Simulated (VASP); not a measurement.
# InP (P1) in VASP: further runs

The runs below take InP through single point, with PBE.

All numbers are computed with VASP 6.6.1; they aren't measurements. Logs are shortened: lines on timing, memory, paths and dates and some standing lists are left out, and cuts for length are marked.

**1. The cell of the first run**

The typed cell holds 2 atoms: a = 4.144 Å, b = 4.144 Å, c = 4.144 Å, α = 60.00°, β = 60.00°, γ = 60.00°.

**2. Single point, PBE**

Contents of INCAR:

```
PREC = Accurate
ENCUT = 500
EDIFF = 1E-6
ISMEAR = 1
SIGMA = 0.1
LREAL = False
LASPH = True
NELM = 120
ALGO = Normal
ISIF = 2
LWAVE = False
LCHARG = False
GGA = PE
NBANDS = 16
GGA_COMPAT = False
```

Contents of KPOINTS:

```
Automatic mesh
0
Gamma
  3 3 3
```

Contents of POSCAR:

```
InP
1.0
    0.0000000000      2.9305000000      2.9305000000
    2.9305000000      0.0000000000      2.9305000000
    2.9305000000      2.9305000000      0.0000000000
In P
1 1
Direct
    0.0037566202      0.0018852370     -0.0069687294
    0.2360740186      0.2430112990      0.2758332517
```

Potentials or basis: VASP PAW PBE potentials, release 64 (In_d, P).

Started as:

```sh
> cat potpaw_PBE.64/In_d/POTCAR potpaw_PBE.64/P/POTCAR > POTCAR
> mpirun -np 1 vasp_std > vasp.out
```

OUTCAR:

```text
PREC = Accurate
   ENCUT = 500
   EDIFF = 1E-6
   ISMEAR = 1
   LREAL = False
   LASPH = True
   NELM = 120
   ISIF = 2
   GGA = PE

 ion  position               nearest neighbor table
   1  0.004  0.002  0.993-   2 2.43   2 2.56   2 2.57   2 2.60
   2  0.236  0.243  0.276-   1 2.43   1 2.56   1 2.57   1 2.60

  LATTYP: Found a face centered cubic cell.
 ALAT       =     5.8610000000

  Lattice vectors:

 A1 = (   0.0000000000,   2.9305000000,   2.9305000000)
 A2 = (   2.9305000000,   0.0000000000,   2.9305000000)
 A3 = (   2.9305000000,   2.9305000000,   0.0000000000)

Analysis of symmetry for initial positions (statically):
=====================================================================
 Subroutine PRICEL returns:
 Original cell was already a primitive cell.

 Routine SETGRP: Setting up the symmetry group for a
 face centered cubic supercell.

 Subroutine GETGRP returns: Found  1 space group operations
 (whereof  1 operations were pure point group operations)
 out of a pool of 48 trial point group operations.

The static configuration has the point symmetry C_1 .

Analysis of symmetry for dynamics (positions and initial velocities):
=====================================================================
 Subroutine PRICEL returns:
 Original cell was already a primitive cell.

 Routine SETGRP: Setting up the symmetry group for a
 face centered cubic supercell.

 Subroutine GETGRP returns: Found  1 space group operations
 (whereof  1 operations were pure point group operations)
 out of a pool of 48 trial point group operations.

The dynamic configuration has the point symmetry C_1 .

 Subroutine INISYM returns: Found  1 space group operations
 (whereof  1 operations are pure point group operations),
 and found     1 'primitive' translations

----------------------------------------------------------------------------------------

                                     Primitive cell

  volume of cell :      50.3333

  direct lattice vectors                    reciprocal lattice vectors
     0.000000000  2.930500000  2.930500000    -0.170619348  0.170619348  0.170619348
     2.930500000  0.000000000  2.930500000     0.170619348 -0.170619348  0.170619348
     2.930500000  2.930500000  0.000000000     0.170619348  0.170619348 -0.170619348

  length of vectors
     4.144352845  4.144352845  4.144352845     0.295521380  0.295521380  0.295521380

  position of ions in fractional coordinates (direct lattice)
     0.003756620  0.001885237  0.993031271
     0.236074019  0.243011299  0.275833252

  ion indices of the primitive-cell ions
   primitive index   ion index
                 1           1
                 2           2

----------------------------------------------------------------------------------------

 KPOINTS: Automatic mesh

Automatic generation of k-mesh.
 Grid dimensions read from file:
 generate k-points for:    3    3    3

 Generating k-lattice:

  Cartesian coordinates                     Fractional coordinates (reciprocal lattice)
    -0.056873116  0.056873116  0.056873116     0.333333333  0.000000000  0.000000000
     0.056873116 -0.056873116  0.056873116     0.000000000  0.333333333  0.000000000
     0.056873116  0.056873116 -0.056873116     0.000000000  0.000000000  0.333333333

  Length of vectors
     0.098507127  0.098507127  0.098507127

  Shift w.r.t. Gamma in fractional coordinates (k-lattice)
     0.000000000  0.000000000  0.000000000

 Subroutine IBZKPT returns following result:
 ===========================================

 Found     14 irreducible k-points:

 Following reciprocal coordinates:
            Coordinates               Weight
  0.000000  0.000000  0.000000      1.000000
  0.333333  0.000000  0.000000      2.000000
  0.000000  0.333333  0.000000      2.000000
  0.000000  0.000000  0.333333      2.000000
  0.333333  0.333333  0.333333      2.000000
  0.333333  0.333333  0.000000      2.000000
  0.000000  0.333333  0.333333      2.000000
  0.333333  0.000000  0.333333      2.000000
 -0.333333  0.333333  0.000000      2.000000
  0.000000 -0.333333  0.333333      2.000000
  0.333333  0.000000 -0.333333      2.000000
  0.333333  0.333333 -0.333333      2.000000
 -0.333333  0.333333 -0.333333      2.000000
  0.333333 -0.333333 -0.333333      2.000000
   k-points           NKPTS =     14   k-points in BZ     NKDIM =     14   number of bands    NBANDS=     16
   number of dos      NEDOS =    301   number of ions     NIONS =      2
   total plane-waves  NPLWV =  27000
   dimension x,y,z NGX =    30 NGY =   30 NGZ =   30
   dimension x,y,z NGXF=    60 NGYF=   60 NGZF=   60
   ions per type =               1   1
   NGX,Y,Z   is equivalent  to a cutoff of  12.03, 12.03, 12.03 a.u.
   NGXF,Y,Z  is equivalent  to a cutoff of  24.07, 24.07, 24.07 a.u.
 SYSTEM =  unknown system
   PREC   = accura    normal or accurate (medium, high low for compatibility)
   ISTART =      0    job   : 0-new  1-cont  2-samecut
   ICHARG =      2    charge: 1-file 2-atom 10-const
   ISPIN  =      1    spin polarized calculation?
   LNONCOLLINEAR =      F non collinear calculations
   LSORBIT =      F    spin-orbit coupling
   LASPH  =      T    aspherical Exc in radial PAW
   ENCUT  =  500.0 eV  36.75 Ry    6.06 a.u.   7.56  7.56  7.56*2*pi/ulx,y,z
   NELM   =    120;   NELMIN=  2; NELMDL= -5     # of ELM steps
   EDIFF  = 0.1E-05   stopping-criterion for ELM
   LREAL  =      F    real-space projection
   EDIFFG = 0.1E-04   stopping-criterion for IOM
   NSW    =      0    number of steps for IOM
   IBRION =     -1    ionic relax: 0-MD 1-quasi-New 2-CG
   NFREE  =      0    steps in history (QN), initial steepest desc. (CG)
   ISIF   =      2    stress and relaxation
   ISYM   =      2    0-nonsym 1-usesym 2-fastsym
   POTIM  = 0.5000    time-step for ionic-motion
   TEBEG  =    0.0;   TEEND  =   0.0 temperature during run
   PSTRESS=    0.0 pullay stress
   NELECT =      18.0000    total number of electrons
   NUPDOWN=      -1.0000    fix difference up-down
   EMIN   =  10.00;   EMAX   =-10.00  energy-range for DOS
   EFERMI =   0.00;   METHOD = LEGACY
   ISMEAR =     1;   SIGMA  =   0.10  broadening in eV -4-tet -1-fermi 0-gaus
   EFERMI_NEDOS =   21; number of points for ismear=-14 and -15
   IALGO  =     38    algorithm
   IMIX   =      4    mixing-type and parameters
     AMIX     =   0.40;   BMIX     =  1.00
     AMIX_MAG =   1.60;   BMIX_MAG =  1.00
  volume/ion in A,a.u.               =      25.17       169.83
  Fermi-wavevector in a.u.,A,eV,Ry     =   1.162021  2.195901 18.371846  1.350293
  Thomas-Fermi vector in A             =   2.298587
   LORBIT       =      0    0 simple, 1 ext, 2 COOP (PROOUT), +10 PAW based schemes
   GGA     = PE    functional components
   LHFCALC =     F    Hartree Fock is set to
   AEXX    =    0.0000 exact exchange contribution
   IVDW    =     0    specifies the selected vdW correction
   LEPSILON=     F    determine dielectric tensor
   LRPA    =     F    only Hartree local field effects (RPA)
 non-spin polarized calculation
 Methfessel and Paxton  Order N= 1 SIGMA  =   0.10
  energy-cutoff  :      500.00
  volume of cell :       50.33
 maximum number of plane-waves:      1283
 NGX is ok and might be reduce to    30
   NGX = 15   NGY = 15   NGZ = 15

 number of electron      18.0000002 magnetization

 Free energy of the ion-electron system (eV)
  ---------------------------------------------------
  ext. energy  EPLUGINS =         0.00000000
  ---------------------------------------------------
  free energy    TOTEN  =        -7.92214056 eV

  energy without entropy =       -7.92261599  energy(sigma->0) =       -7.92229904

 E-fermi :   5.5300     XC(G=0):  -9.2257

 val. band max:        5.4584602424   @ k =   0.0000   0.0000   0.0000
 cond. band min:       5.9935934372   @ k =   0.0000   0.0000   0.0000
 fundamental gap:      0.5351331948
 Fermi energy:         5.5300028899

 k-point     1 :       0.0000    0.0000    0.0000
  band No.  band energies     occupation
      1      -9.0731      2.00000
      2      -9.0144      2.00000
      3      -9.0089      2.00000
      4      -8.8798      2.00000
      5      -8.8793      2.00000
      6      -6.2132      2.00000
[... 8 lines left out ...]
     15      14.6797      0.00000
     16      14.6853      0.00000

 k-point     2 :       0.3333    0.0000    0.0000
  band No.  band energies     occupation
      1      -9.1208      2.00000
      2      -9.0116      2.00000
      3      -8.9904      2.00000
      4      -8.8734      2.00000
      5      -8.8705      2.00000
      6      -5.1199      2.00000
[... 8 lines left out ...]
     15      14.3283      0.00000
     16      14.5044      0.00000

 k-point     3 :       0.0000    0.3333    0.0000
  band No.  band energies     occupation
      1      -9.1224      2.00000
      2      -9.0099      2.00000
      3      -8.9861      2.00000
      4      -8.8739      2.00000
      5      -8.8702      2.00000
      6      -5.1083      2.00000
[... 8 lines left out ...]
     15      14.2968      0.00000
     16      14.4963      0.00000

 k-point     4 :       0.0000    0.0000    0.3333
  band No.  band energies     occupation
      1      -9.1441      2.00000
      2      -8.9766      2.00000
      3      -8.9732      2.00000
      4      -8.8740      2.00000
      5      -8.8735      2.00000
      6      -5.0508      2.00000
[... 8 lines left out ...]
     15      14.2150      0.00000
     16      14.2761      0.00000
[... 134 lines left out ...]
 k-point    12 :       0.3333    0.3333   -0.3333
  band No.  band energies     occupation
      1      -9.1724      2.00000
      2      -8.9729      2.00000
      3      -8.9314      2.00000
      4      -8.8954      2.00000
      5      -8.8682      2.00000
      6      -3.9314      2.00000
[... 8 lines left out ...]
     15      14.5604      0.00000
     16      18.4136      0.00000

 k-point    13 :      -0.3333    0.3333   -0.3333
  band No.  band energies     occupation
      1      -9.1695      2.00000
      2      -8.9670      2.00000
      3      -8.9539      2.00000
      4      -8.8910      2.00000
      5      -8.8675      2.00000
      6      -4.0047      2.00000
[... 8 lines left out ...]
     15      14.4569      0.00000
     16      18.4145      0.00000

 k-point    14 :       0.3333   -0.3333   -0.3333
  band No.  band energies     occupation
      1      -9.1710      2.00000
      2      -8.9674      2.00000
      3      -8.9546      2.00000
      4      -8.8912      2.00000
      5      -8.8670      2.00000
      6      -4.0194      2.00000
[... 8 lines left out ...]
     15      14.4182      0.00000
     16      18.4276      0.00000

------------------------ aborting loop because EDIFF is reached ----------------------------------------

  FORCE on cell =-STRESS in cart. coord.  units (eV):
  Direction    XX          YY          ZZ          XY          YZ          ZX
  --------------------------------------------------------------------------------------
  -------------------------------------------------------------------------------------
  Total        1.4138681      1.4398761      1.4040091      0.7330147     -0.6757819     -0.5012428
  in kB       45.0053677     45.8332361     44.6915413     23.3328663    -21.5110679    -15.9552491
  external PRESSURE =      45.1767150 kB  Pullay stress =       0.0000000 kB

 VOLUME and BASIS-vectors are now :
 -----------------------------------------------------------------------------
  energy-cutoff  :      500.00
  volume of cell :       50.33
      direct lattice vectors                 reciprocal lattice vectors
     0.000000000  2.930500000  2.930500000    -0.170619348  0.170619348  0.170619348
     2.930500000  0.000000000  2.930500000     0.170619348 -0.170619348  0.170619348
     2.930500000  2.930500000  0.000000000     0.170619348  0.170619348 -0.170619348

 POSITION                                       TOTAL-FORCE (eV/Angst)
 -----------------------------------------------------------------------------------
      2.91560      2.92109      0.01653         0.687250      0.532692     -0.739809
      1.52047      1.50014      1.40396        -0.687250     -0.532692      0.739809
 -----------------------------------------------------------------------------------
    total drift:                                0.000162      0.000091     -0.000197

  FREE ENERGIE OF THE ION-ELECTRON SYSTEM (eV)
  ---------------------------------------------------
  free  energy   TOTEN  =        -7.9221405611 eV

  energy  without entropy=       -7.9226159858  energy(sigma->0) =       -7.92229904
```

Wall time 7.7 s (1 thread of Intel Xeon 6975P-C (Granite Rapids), shared host); peak memory 0.16 GiB.

Results:

```yaml
Free_energy: -7.9221 eV
Pressure: 4.5 GPa
Largest_force: 1.142 eV/Å
Band_gap_on_the_k_mesh: 0.54 eV, direct
```

Forces in eV/Å, atoms in the order of the input:
```
In   0.687  0.533 -0.740
P   -0.687 -0.533  0.740
```

Stress tensor (GPa, compression positive):
```
 4.50  2.33 -1.60
 2.33  4.58 -2.15
-1.60 -2.15  4.47
```

Caveat: the k points lie up to 0.62 Å⁻¹ apart; spin-orbit coupling is left out, which moves the levels of the heavy elements; forces of over 1 eV/Å act on the atoms, so gaps and moduli don't describe the material at rest.

**3. Single point, PBE**

Contents of INCAR:

```
ALGO     = Normal         # electronic algorithm
EDIFF    = 1E-6           # SCF threshold, eV
ENCUT    = 500            # plane-wave cutoff, eV
GGA      = PE             # functional
GGA_COMPAT= False        
ISIF     = 2              # what is computed and relaxed
ISMEAR   = 1              # smearing method
LASPH    = True           # aspherical terms in the spheres
LCHARG   = True           # write CHGCAR
LELF     = True           # ELF
LREAL    = False          # projectors in reciprocal space
LVHAR    = True         
LWAVE    = False          # write WAVECAR
NBANDS   = 16             # bands
NELM     = 120            # most SCF steps
PREC     = Accurate       # precision mode
SIGMA    = 0.1            # smearing width, eV
```

Contents of KPOINTS:

```
k-points
0
Gamma
  3 3 3
```

Contents of POSCAR:

```
InP
1.0
    0.0000000000      2.9305000000      2.9305000000
    2.9305000000      0.0000000000      2.9305000000
    2.9305000000      2.9305000000      0.0000000000
In P
1 1
Direct
    0.0039135269      0.0019362194     -0.0071984631
    0.2354923519      0.2428222919      0.2766848999
```

Potentials or basis: VASP PAW PBE potentials, release 64 (In_d, P).

Started as:

```sh
> cat potpaw_PBE.64/In_d/POTCAR potpaw_PBE.64/P/POTCAR > POTCAR
> mpirun -np 1 vasp_std > vasp.out
```

OUTCAR:

```text
EDIFF = 1E-6
   ENCUT = 500
   GGA = PE
   ISIF = 2
   ISMEAR = 1
   LASPH = True
   LREAL = False
   NELM = 120
   PREC = Accurate

 ion  position               nearest neighbor table
   1  0.004  0.002  0.993-   2 2.42   2 2.56   2 2.57   2 2.60
   2  0.235  0.243  0.277-   1 2.42   1 2.56   1 2.57   1 2.60

  LATTYP: Found a face centered cubic cell.
 ALAT       =     5.8610000000

  Lattice vectors:

 A1 = (   0.0000000000,   2.9305000000,   2.9305000000)
[... 440 lines left out ...]
------------------------ aborting loop because EDIFF is reached ----------------------------------------

  FORCE on cell =-STRESS in cart. coord.  units (eV):
  Direction    XX          YY          ZZ          XY          YZ          ZX
  --------------------------------------------------------------------------------------
  -------------------------------------------------------------------------------------
  Total        1.4218141      1.4511602      1.4106955      0.7619595     -0.7020854     -0.5199487
  in kB       45.2582974     46.1924255     44.9043781     24.2542182    -22.3483456    -16.5506828
  external PRESSURE =      45.4517003 kB  Pullay stress =       0.0000000 kB

 VOLUME and BASIS-vectors are now :
 -----------------------------------------------------------------------------
  energy-cutoff  :      500.00
  volume of cell :       50.33
      direct lattice vectors                 reciprocal lattice vectors
     0.000000000  2.930500000  2.930500000    -0.170619348  0.170619348  0.170619348
     2.930500000  0.000000000  2.930500000     0.170619348 -0.170619348  0.170619348
     2.930500000  2.930500000  0.000000000     0.170619348  0.170619348 -0.170619348

 POSITION                                       TOTAL-FORCE (eV/Angst)
 -----------------------------------------------------------------------------------
      2.91508      2.92087      0.01714         0.714388      0.552644     -0.769479
      1.52242      1.50094      1.40170        -0.714388     -0.552644      0.769479
 -----------------------------------------------------------------------------------
    total drift:                                0.000159      0.000078     -0.000200

  FREE ENERGIE OF THE ION-ELECTRON SYSTEM (eV)
  ---------------------------------------------------
  free  energy   TOTEN  =        -7.9177040683 eV

  energy  without entropy=       -7.9181767460  energy(sigma->0) =       -7.91786163
```

stdout:

```text
POSCAR found type information on POSCAR InP
 POSCAR found :  2 types and       2 ions
 scaLAPACK will be used
 LDA part: xc-table for (Slater+PW92), standard interpolation
 POSCAR, INCAR and KPOINTS ok, starting setup
 FFT: planning ... GRIDC
 FFT: planning ... GRID_SOFT
 FFT: planning ... GRID
 WAVECAR not read
 entering main loop
```

Wall time 9.3 s (1 thread of Intel Xeon 6975P-C (Granite Rapids), shared host); peak memory 0.16 GiB.

What came out:

```
Free energy            : -7.9177 eV
Pressure               : 4.5 GPa
Largest force          : 1.187 eV/Å
Band gap on the k mesh : 0.53 eV, direct
```

Forces in eV/Å, atoms in the order of the input:
```
In   0.714  0.553 -0.769
P   -0.714 -0.553  0.769
```

Stress tensor (GPa, compression positive):
```
 4.53  2.43 -1.66
 2.43  4.62 -2.23
-1.66 -2.23  4.49
```

Levels at points of the mesh, in eV from the valence-band top:
```csv
k point,band 6,band 7,band 8,band 9,band 10,band 11,band 12,band 13
"(0.00, 0.00, 0.00)",-11.68,-0.42,-0.06,0.00,0.53,3.76,3.79,4.06
```

Caveat: the k points lie up to 0.62 Å⁻¹ apart; spin-orbit coupling is left out, which moves the levels of the heavy elements; forces of over 1 eV/Å act on the atoms, so gaps and moduli don't describe the material at rest.
